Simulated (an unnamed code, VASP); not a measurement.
# One calculation of BiS7, two programs

```xyz
8
Lattice="5.7185 0.0000 0.0000 0.0000 5.7185 0.0000 0.0000 0.0000 5.6880" Properties=species:S:1:pos:R:3 pbc="T T T"
Bi    0.0000    0.0000    2.8440
S     3.1489    1.4119    0.0000
S     2.5696    4.3066    0.0000
S     4.3066    3.1489    0.0000
S     1.4119    2.5696    0.0000
S     0.0000    2.8592    2.8440
S     2.8592    0.0000    2.8440
S     0.0000    0.0000    0.0000
```

Alike in both runs: functional PBE; k mesh 3 × 3 × 3; occupations gaussian, width 0.2 eV; no spin polarisation.

The unnamed code relaxed the structure, and its values are those at the end. VASP's run is a single point on that final structure, the one shown.

```csv
,VASP,unnamed code
version,VASP 6.6.1,unnamed code
potentials or method,"VASP PAW PBE potentials, release 64 (Bi_d, S)","scalar-relativistic, plane waves, PAW"
plane-wave cutoff (eV),520,420
valence electrons in the cell,57,57
```

The unnamed code gave:

- gap on the k mesh at the Fermi level (eV): none
- pressure (GPa): -0.4
- rms of the force components (eV/Å): 0.002

Estimate VASP's values.

gap on the k mesh at the Fermi level (eV): none; pressure (GPa): -0.7; rms of the force components (eV/Å): 0.065.

A gap of «none» marks a metal or a gap that the smearing closes.

The k mesh is coarse, so the values compare programs but aren't converged. Neither program's run includes spin-orbit coupling.

How long it took:

|  | unnamed code | VASP |
| --- | --- | --- |
| wall time | 83 s | not given |
| run on | 1 thread | 1 core |
| processor | Intel Xeon at 2.7 GHz | Intel Xeon 8259CL |
| launch command | `dft run input.yaml --threads 1 --pin off --max-ram 2560MiB --backend cpu --events-out ev --progress --plain --runs-dir out` | `mpirun -np 1 vasp_std > vasp.out` |

Each time is that of a single run on a shared host, so it is rough. The unnamed code's time covers its whole relaxation, of 13 steps. The unnamed code was a development build.
